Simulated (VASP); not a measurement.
**Rh: relaxation of cell and atoms with PBEsol**

The system is Rh.

```
Rh
1.0
     2.32820    0.00000    0.00000
     0.00000    2.32820    0.00000
     0.00000    0.00000    2.32820
Rh
1
Direct
  0.00000 0.00000 0.00000
```

This isn't the form of Rh at room conditions, which is fcc.

```json
{"Program": "VASP 6.6.1", "Task": "relaxation of cell and atoms", "Functional": "PBEsol", "Potentials or basis": "VASP PAW PBE potentials, release 64 (Rh_pv)", "Cutoff": "500 eV", "k mesh": "16 × 16 × 16", "Occupations": "fermi-dirac, width 0.08 eV", "Spin": "no spin polarisation", "Target pressure": "52 GPa", "Dipole correction": "no", "Further INCAR settings": "ALGO = Normal; EDIFF = 1e-07; IBRION = 2; EDIFFG = -0.005; NSW = 60; ISIF = 3"}
```

```yaml
Relaxed_volume: 13.28 Å³/atom
Relaxed_cell: a = 2.368 Å, b = 2.368 Å, c = 2.368 Å, α = 90.00°, β = 90.00°, γ = 90.00°
Space_group_after_relaxing_to_0.1_Å: Pm-3m (No. 221)
Energy_change_on_relaxing_the_run_minimises_the_enthalpy: -264.2 meV/atom
Ionic_steps: 16
Pressure_after_relaxing: 52.0 GPa
Band_gap_on_the_k_mesh: zero (an odd number of electrons rules out a gap without spin polarisation)
```

The path:
| step | energy change (eV) | largest force (eV/Å) | pressure (GPa) | volume (Å³) |
| --- | --- | --- | --- | --- |
| 1 | 0.0000 | 0.0000 | 77.29 | 12.62 |
| 2 | -0.5470 | 0.0000 | -11.80 | 16.62 |
| 3 | -0.2885 | 0.0000 | 49.40 | 13.36 |
| 4 | -0.2653 | 0.0000 | 51.85 | 13.28 |
| 5 | -0.2609 | 0.0000 | 52.29 | 13.27 |
| 6 | -0.2611 | 0.0000 | 52.28 | 13.27 |
| 7 | -0.2615 | 0.0000 | 52.23 | 13.27 |
| 8 | -0.2615 | 0.0000 | 52.23 | 13.27 |
| 9 | -0.2615 | 0.0000 | 52.23 | 13.27 |
| 10 | -0.2615 | 0.0000 | 52.23 | 13.27 |
| 11 | -0.2616 | 0.0000 | 52.23 | 13.27 |
| 12 | -0.2617 | 0.0000 | 52.22 | 13.27 |
| 13 | -0.2618 | 0.0000 | 52.20 | 13.27 |
| 14 | -0.2622 | 0.0000 | 52.16 | 13.27 |
| 15 | -0.2629 | 0.0000 | 52.09 | 13.28 |
| 16 | -0.2642 | 0.0000 | 51.96 | 13.28 |

Final structure:
```
Rh
1.0
     2.36814    0.00000    0.00000
     0.00000    2.36814    0.00000
     0.00000    0.00000    2.36814
Rh
1
Direct
  0.00000 0.00000 0.00000
```

Levels at points of the mesh, in eV from the Fermi level:
```
           k point  band 5  band 6  band 7  band 8  band 9  band 10
(0.00, 0.00, 0.00)   -6.79   -6.79    1.11    1.11    1.11    18.27
(0.50, 0.00, 0.00)   -5.45   -1.85   -1.85   -0.59    1.41     7.90
(0.50, 0.50, 0.00)   -4.71   -1.27   -1.27    3.24    6.15     6.15
(0.50, 0.50, 0.50)   -6.05   -6.05    3.43    3.43    9.49    14.19
```

Run time: 100 s on 1 thread of Intel Xeon 8481C, with other jobs on the host, peak memory 0.15 GiB.

Caveat: the cell is relaxed towards a set pressure, so the run minimises the enthalpy, not the energy; the PAW data sets were made with another functional, which shifts forces and pressure a little.
